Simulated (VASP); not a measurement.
# HCl (P1) in VASP: single point with PBEsol

Aim: the single point of HCl with PBEsol.

Program: VASP 6.6.1. These are calculated values, not measurements. Logs are shortened: lines on timing, memory, paths and dates and some standing lists are left out, and cuts for length are marked.

**1. The cell of the first run**

The typed cell holds 8 atoms: a = 4.959 Å, b = 6.686 Å, c = 5.016 Å, α = 90.04°, β = 89.99°, γ = 90.01°.

**2. Single point, PBEsol**

Input file INCAR:

```
PREC = Accurate ; ENCUT = 520
EDIFF = 1E-6 ; ISMEAR = -1
SIGMA = 0.1 ; LREAL = False
LASPH = True ; NELM = 100
ALGO = Normal ; ISIF = 2
LWAVE = False ; LCHARG = True
GGA = PS ; LELF = True
LVHAR = True ; NBANDS = 26
```

Input file KPOINTS:

```
Automatic mesh
0
Gamma
  3 3 5
  0 0 0.5
```

Input file POSCAR:

```
HCl
1.0
   -2.4227592469      2.3994506295      3.6007765150
    3.4238757524     -3.4436651682      4.5961424372
    3.5418605110      3.5519116282      0.0172833532
H Cl
4 4
Direct
    0.9709339128      0.8732760664      1.2010142134
    0.9712495186      0.3733348090      0.2899002037
    0.4710345263      0.8732122945      0.2896392616
    0.4713122887      0.3732456622      0.2013159936
    0.2714108231      0.3730319457      0.0203216296
    0.2710705232      0.8732501952      0.4706251798
    0.7713183149      0.3734708308      0.4708609632
    0.7711110925      0.8731741963      0.0200385550
```

Potentials or basis: VASP PAW PBE potentials, release 64 (H, Cl).

On the command line:

```bash
> cat potpaw_PBE.64/H/POTCAR potpaw_PBE.64/Cl/POTCAR > POTCAR
> mpirun -np 1 vasp_std > vasp.out
```

OUTCAR:

```text
PREC = Accurate
   ENCUT = 520
   EDIFF = 1E-6
   ISMEAR = -1
   LREAL = False
   LASPH = True
   NELM = 100
   ISIF = 2
   GGA = PS

 ion  position               nearest neighbor table
   1  0.971  0.873  0.201-   8 1.34
   2  0.971  0.373  0.290-   7 1.34
   3  0.471  0.873  0.290-   6 1.34
   4  0.471  0.373  0.201-   5 1.34
   5  0.271  0.373  0.020-   4 1.34
   6  0.271  0.873  0.471-   3 1.34
   7  0.771  0.373  0.471-   2 1.34
   8  0.771  0.873  0.020-   1 1.34

  LATTYP: Found a triclinic cell.
 ALAT       =     7.0531041713
 B/A-ratio  =     0.7031094899
 C/A-ratio  =     1.1846770402
 COS(alpha) =     0.0001123324
 COS(beta)  =     0.4265932728
 COS(gamma) =     0.7030009965

  Lattice vectors:

 A1 = (  -5.9646197579,  -1.1524609987,   3.5834931618)
 A2 = (  -2.4227592469,   2.3994506295,   3.6007765150)
 A3 = (  -6.9657362634,  -0.1082464600,  -4.6134257904)

Analysis of symmetry for initial positions (statically):
=====================================================================
 Subroutine PRICEL returns:
 Original cell was already a primitive cell.

 Routine SETGRP: Setting up the symmetry group for a
 triclinic supercell.

 Subroutine GETGRP returns: Found  1 space group operations
 (whereof  1 operations were pure point group operations)
 out of a pool of  2 trial point group operations.

The static configuration has the point symmetry C_1 .

Analysis of symmetry for dynamics (positions and initial velocities):
=====================================================================
 Subroutine PRICEL returns:
 Original cell was already a primitive cell.

 Routine SETGRP: Setting up the symmetry group for a
 triclinic supercell.

 Subroutine GETGRP returns: Found  1 space group operations
 (whereof  1 operations were pure point group operations)
 out of a pool of  2 trial point group operations.

The dynamic configuration has the point symmetry C_1 .

 Subroutine INISYM returns: Found  1 space group operations
 (whereof  1 operations are pure point group operations),
 and found     1 'primitive' translations

----------------------------------------------------------------------------------------

                                     Primitive cell

  volume of cell :     166.3231

  direct lattice vectors                    reciprocal lattice vectors
    -2.422759247  2.399450629  3.600776515    -0.098510715  0.097519328  0.146451589
     3.423875752 -3.443665168  4.596142437     0.076647006 -0.076930503  0.102835648
     3.541860511  3.551911628  0.017283353     0.140858859  0.141074539  0.000768088

  length of vectors
     4.959104476  6.686275515  5.016089195     0.201649320  0.149560142  0.199358555

  position of ions in fractional coordinates (direct lattice)
     0.970933913  0.873276066  0.201014213
     0.971249519  0.373334809  0.289900204
     0.471034526  0.873212295  0.289639262
     0.471312289  0.373245662  0.201315994
     0.271410823  0.373031946  0.020321630
     0.271070523  0.873250195  0.470625180
     0.771318315  0.373470831  0.470860963
     0.771111093  0.873174196  0.020038555

  ion indices of the primitive-cell ions
   primitive index   ion index
                 1           1
                 2           2
                 3           3
                 4           4
                 5           5
                 6           6
                 7           7
                 8           8

----------------------------------------------------------------------------------------

 KPOINTS: Automatic mesh

Automatic generation of k-mesh.
 Grid dimensions read from file:
 generate k-points for:    3    3    5

 Generating k-lattice:

  Cartesian coordinates                     Fractional coordinates (reciprocal lattice)
    -0.032836905  0.032506443  0.048817196     0.333333333  0.000000000  0.000000000
     0.025549002 -0.025643501  0.034278549    -0.000000000  0.333333333  0.000000000
     0.028171772  0.028214908  0.000153618     0.000000000 -0.000000000  0.200000000

  Length of vectors
     0.067216440  0.049853381  0.039871711

  Shift w.r.t. Gamma in fractional coordinates (k-lattice)
     0.000000000  0.000000000  0.500000000

 Subroutine IBZKPT returns following result:
 ===========================================

 Found     23 irreducible k-points:

 Following reciprocal coordinates:
            Coordinates               Weight
  0.000000  0.000000  0.100000      2.000000
  0.333333 -0.000000  0.100000      2.000000
 -0.333333 -0.000000  0.100000      2.000000
  0.000000  0.333333  0.100000      2.000000
  0.333333  0.333333  0.100000      2.000000
 -0.333333  0.333333  0.100000      2.000000
[... 15 lines left out ...]
  0.333333  0.333333  0.500000      2.000000
 -0.333333  0.333333  0.500000      2.000000
   k-points           NKPTS =     23   k-points in BZ     NKDIM =     23   number of bands    NBANDS=     26
   number of dos      NEDOS =    301   number of ions     NIONS =      8
   total plane-waves  NPLWV =  80000
   dimension x,y,z NGX =    40 NGY =   50 NGZ =   40
   dimension x,y,z NGXF=    80 NGYF=  100 NGZF=   80
   ions per type =               4   4
   NGX,Y,Z   is equivalent  to a cutoff of  13.41, 12.43, 13.26 a.u.
   NGXF,Y,Z  is equivalent  to a cutoff of  26.82, 24.86, 26.51 a.u.
 SYSTEM =  unknown system
   PREC   = accura    normal or accurate (medium, high low for compatibility)
   ISTART =      0    job   : 0-new  1-cont  2-samecut
   ICHARG =      2    charge: 1-file 2-atom 10-const
   ISPIN  =      1    spin polarized calculation?
   LNONCOLLINEAR =      F non collinear calculations
   LSORBIT =      F    spin-orbit coupling
   LASPH  =      T    aspherical Exc in radial PAW
   ENCUT  =  520.0 eV  38.22 Ry    6.18 a.u.   9.22 12.43  9.33*2*pi/ulx,y,z
   NELM   =    100;   NELMIN=  2; NELMDL= -5     # of ELM steps
   EDIFF  = 0.1E-05   stopping-criterion for ELM
   LREAL  =      F    real-space projection
   EDIFFG = 0.1E-04   stopping-criterion for IOM
   NSW    =      0    number of steps for IOM
   IBRION =     -1    ionic relax: 0-MD 1-quasi-New 2-CG
   NFREE  =      0    steps in history (QN), initial steepest desc. (CG)
   ISIF   =      2    stress and relaxation
   ISYM   =      2    0-nonsym 1-usesym 2-fastsym
   POTIM  = 0.5000    time-step for ionic-motion
   TEBEG  =    0.0;   TEEND  =   0.0 temperature during run
   PSTRESS=    0.0 pullay stress
   NELECT =      32.0000    total number of electrons
   NUPDOWN=      -1.0000    fix difference up-down
   EMIN   =  10.00;   EMAX   =-10.00  energy-range for DOS
   EFERMI =   0.00;   METHOD = LEGACY
   ISMEAR =    -1;   SIGMA  =   0.10  broadening in eV -4-tet -1-fermi 0-gaus
   EFERMI_NEDOS =   21; number of points for ismear=-14 and -15
   IALGO  =     38    algorithm
   IMIX   =      4    mixing-type and parameters
     AMIX     =   0.40;   BMIX     =  1.00
     AMIX_MAG =   1.60;   BMIX_MAG =  1.00
  volume/ion in A,a.u.               =      20.79       140.30
  Fermi-wavevector in a.u.,A,eV,Ry     =   0.945092  1.785964 12.152701  0.893198
  Thomas-Fermi vector in A             =   2.072960
   LORBIT       =      0    0 simple, 1 ext, 2 COOP (PROOUT), +10 PAW based schemes
   GGA     = PS    functional components
   LHFCALC =     F    Hartree Fock is set to
   AEXX    =    0.0000 exact exchange contribution
   IVDW    =     0    specifies the selected vdW correction
   LEPSILON=     F    determine dielectric tensor
   LRPA    =     F    only Hartree local field effects (RPA)
 non-spin polarized calculation
  energy-cutoff  :      520.00
  volume of cell :      166.32
 maximum number of plane-waves:      4500
 NGX is ok and might be reduce to    40
   NGX = 19   NGY = 25   NGZ = 19

 number of electron      32.0000004 magnetization

 Free energy of the ion-electron system (eV)
  ---------------------------------------------------
  ext. energy  EPLUGINS =         0.00000000
  ---------------------------------------------------
  free energy    TOTEN  =       -25.32247589 eV

  energy without entropy =      -25.32247589  energy(sigma->0) =      -25.32247589

 E-fermi :  -0.5951     XC(G=0):  -6.9997

 val. band max:       -2.9944318571   @ k =   0.0000   0.0000   0.1000
 cond. band min:       3.2183525950   @ k =   0.0000   0.0000   0.1000
 fundamental gap:      6.2127844520
 Fermi energy:        -0.5951222860

 k-point     1 :       0.0000    0.0000    0.1000
  band No.  band energies     occupation
      1     -16.9159      2.00000
      2     -16.7359      2.00000
      3     -15.9001      2.00000
      4     -15.8969      2.00000
      5      -7.6565      2.00000
      6      -7.4235      2.00000
[... 18 lines left out ...]
     25       7.0470      0.00000
     26       8.4663      0.00000

 k-point     2 :       0.3333   -0.0000    0.1000
  band No.  band energies     occupation
      1     -16.6858      2.00000
      2     -16.5396      2.00000
      3     -16.1806      2.00000
      4     -16.1209      2.00000
      5      -7.3432      2.00000
      6      -7.2140      2.00000
[... 18 lines left out ...]
     25       7.3577      0.00000
     26       7.9726      0.00000

 k-point     3 :      -0.3333   -0.0000    0.1000
  band No.  band energies     occupation
      1     -16.6858      2.00000
      2     -16.5396      2.00000
      3     -16.1806      2.00000
      4     -16.1210      2.00000
      5      -7.3432      2.00000
      6      -7.2141      2.00000
[... 18 lines left out ...]
     25       7.3578      0.00000
     26       7.9725      0.00000

 k-point     4 :       0.0000    0.3333    0.1000
  band No.  band energies     occupation
      1     -16.8720      2.00000
      2     -16.7821      2.00000
      3     -15.8992      2.00000
      4     -15.8976      2.00000
      5      -7.5998      2.00000
      6      -7.4834      2.00000
[... 18 lines left out ...]
     25       7.3628      0.00000
     26       7.7894      0.00000

 k-point     5 :       0.3333    0.3333    0.1000
  band No.  band energies     occupation
      1     -16.6499      2.00000
      2     -16.5770      2.00000
      3     -16.1656      2.00000
      4     -16.1358      2.00000
      5      -7.3153      2.00000
      6      -7.2511      2.00000
[... 18 lines left out ...]
     25       7.1051      0.00000
     26       7.5396      0.00000

 k-point     6 :      -0.3333    0.3333    0.1000
  band No.  band energies     occupation
      1     -16.6499      2.00000
      2     -16.5768      2.00000
      3     -16.1656      2.00000
      4     -16.1360      2.00000
      5      -7.3154      2.00000
      6      -7.2512      2.00000
[... 398 lines left out ...]
 k-point    20 :       0.3333    0.0000    0.5000
  band No.  band energies     occupation
      1     -16.6161      2.00000
      2     -16.5047      2.00000
      3     -16.1974      2.00000
      4     -16.1809      2.00000
      5      -7.4706      2.00000
      6      -7.4227      2.00000
[... 18 lines left out ...]
     25       7.2778      0.00000
     26       7.5892      0.00000

 k-point    21 :       0.0000    0.3333    0.5000
  band No.  band energies     occupation
      1     -16.7779      2.00000
      2     -16.7032      2.00000
      3     -16.0087      2.00000
      4     -15.9874      2.00000
      5      -7.5687      2.00000
      6      -7.4856      2.00000
[... 18 lines left out ...]
     25       7.2164      0.00000
     26       7.9250      0.00000

 k-point    22 :       0.3333    0.3333    0.5000
  band No.  band energies     occupation
      1     -16.5885      2.00000
      2     -16.5329      2.00000
      3     -16.1931      2.00000
      4     -16.1848      2.00000
      5      -7.4666      2.00000
      6      -7.4430      2.00000
[... 18 lines left out ...]
     25       8.0080      0.00000
     26       8.1156      0.00000

 k-point    23 :      -0.3333    0.3333    0.5000
  band No.  band energies     occupation
      1     -16.5886      2.00000
      2     -16.5329      2.00000
      3     -16.1930      2.00000
      4     -16.1849      2.00000
      5      -7.4667      2.00000
      6      -7.4430      2.00000
[... 18 lines left out ...]
     25       8.0074      0.00000
     26       8.1338      0.00000

------------------------ aborting loop because EDIFF is reached ----------------------------------------

  FORCE on cell =-STRESS in cart. coord.  units (eV):
  Direction    XX          YY          ZZ          XY          YZ          ZX
  --------------------------------------------------------------------------------------
  -------------------------------------------------------------------------------------
  Total       -0.1870240     -0.1846772     -0.1886150     -0.0079316     -0.0705827      0.0722220
  in kB       -1.8015877     -1.7789810     -1.8169128     -0.0764041     -0.6799173      0.6957090
  external PRESSURE =      -1.7991605 kB  Pullay stress =       0.0000000 kB

 VOLUME and BASIS-vectors are now :
 -----------------------------------------------------------------------------
  energy-cutoff  :      520.00
  volume of cell :      166.32
      direct lattice vectors                 reciprocal lattice vectors
    -2.422759247  2.399450629  3.600776515    -0.098510715  0.097519328  0.146451589
     3.423875752 -3.443665168  4.596142437     0.076647006 -0.076930503  0.102835648
     3.541860511  3.551911628  0.017283353     0.140858859  0.141074539  0.000768088

 POSITION                                       TOTAL-FORCE (eV/Angst)
 -----------------------------------------------------------------------------------
      1.34961      0.03642      7.51329        -0.009330     -0.062046     -0.040072
     -0.04807      2.07453      5.21816         0.064026      0.009386     -0.040771
      2.87443     -0.84805      5.71450         0.067727      0.009432     -0.043191
      0.84910      0.56061      3.41606        -0.009601     -0.067009     -0.043449
      0.69163     -0.56118      2.69215         0.004577      0.061675      0.043190
      4.00005     -0.68514      4.99778        -0.062432     -0.004607      0.043191
      1.07772      2.23709      4.50201        -0.059079     -0.004192      0.040883
      1.19240     -1.08550      6.79018         0.004111      0.057362      0.040219
 -----------------------------------------------------------------------------------
    total drift:                                0.000445     -0.000618     -0.000224

  FREE ENERGIE OF THE ION-ELECTRON SYSTEM (eV)
  ---------------------------------------------------
  free  energy   TOTEN  =       -25.3224758867 eV

  energy  without entropy=      -25.3224758865  energy(sigma->0) =      -25.32247589
```

Run time: 73 s. Hardware: 1 thread of Intel Xeon Platinum 8259CL at 2.50GHz (Skylake/Cascade Lake), shared host; peak memory 0.28 GiB.

What came out:

```yaml
Free_energy: -25.3225 eV
Pressure: -0.2 GPa
Largest_force: 0.081 eV/Å
Band_gap_on_the_k_mesh: 6.21 eV
```

Forces on the atoms (eV/Å):
```
H   -0.009 -0.062 -0.040
H    0.064  0.009 -0.041
H    0.068  0.009 -0.043
H   -0.010 -0.067 -0.043
Cl   0.005  0.062  0.043
Cl  -0.062 -0.005  0.043
Cl  -0.059 -0.004  0.041
Cl   0.004  0.057  0.040
```

Levels at points of the mesh, in eV from the valence-band top:
```tsv
k point	band 12	band 13	band 14	band 15	band 16	band 17	band 18	band 19	band 20	band 21
(0.00, 0.00, 0.50)	-0.71	-0.55	-0.47	-0.03	-0.01	8.06	8.08	8.23	8.49	8.96
```

Caveat: the k points lie up to 0.42 Å⁻¹ apart; the PAW data sets were made with another functional, which shifts forces and pressure a little.
